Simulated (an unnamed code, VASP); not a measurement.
## Te3WCl2 in VASP and in the unnamed code

```
CELL_PARAMETERS angstrom
4.85449 0.00000 0.00000
-2.42725 4.20412 0.00000
0.00000 0.00000 8.80064
ATOMIC_POSITIONS crystal
Te 0.66667 0.33333 0.50000
Te 0.00000 0.00000 0.50000
Te 0.00000 0.00000 0.00000
W 0.66667 0.33333 0.00000
Cl 0.33333 0.66667 0.18708
Cl 0.33333 0.66667 0.81292
```

Change from the starting cell: species swapped into the Gd2CoNi3 type (P-6m2, No. 187).

Alike in both runs: task relaxation of cell and atoms; functional PBE; k mesh 12 × 12 × 4; occupations gaussian, width 0.1 eV; collinear spin.

|  | VASP | unnamed code |
| --- | --- | --- |
| version | VASP 6.6.1 | unnamed code |
| potentials or method | VASP PAW PBE potentials, release 64 (Te, W_sv, Cl) | scalar-relativistic, plane waves, PAW |
| plane-wave cutoff (eV) | 600 | 420 |
| valence electrons in the cell | 46 | 76 |

The unnamed code gave:

* gap on the k mesh at the Fermi level, each at its own relaxed structure (eV): none
* net moment per atom (μB): 0.40
* size of the moment on the site where the two differ most (μB): 2.00
* relaxed volume (Å³/atom): 29.65
* relaxed length of the cell vector where the two differ most in proportion (Å): 8.723

**Question.** What did VASP give for the same quantities?

**Answer.** gap on the k mesh at the Fermi level, each at its own relaxed structure (eV): none; net moment per atom (μB): 0.39; size of the moment on the site where the two differ most (μB): 2.13; relaxed volume (Å³/atom): 29.75; relaxed length of the cell vector where the two differ most in proportion (Å): 8.766.

Site moments also hang on the region over which each program counts them. A gap of «none» marks a metal or a gap that the smearing closes. VASP's potentials hold 46 valence electrons a cell and the unnamed code's 76, so a difference there can come from the potentials and not from the codes.

Neither program's run includes spin-orbit coupling.

How long it took:

- unnamed code: 7.0 min of wall time on 1 thread of an Intel Xeon 6975P-C (Granite Rapids), started by `dft run input.yaml --threads 1 --pin off --max-ram 2560MiB --backend cpu --events-out ev --progress --plain --runs-dir out`.

Each time is that of a single run on a host shared with other jobs, which can slow it. The unnamed code's time covers its whole relaxation, of 7 steps. The unnamed code was a development build.
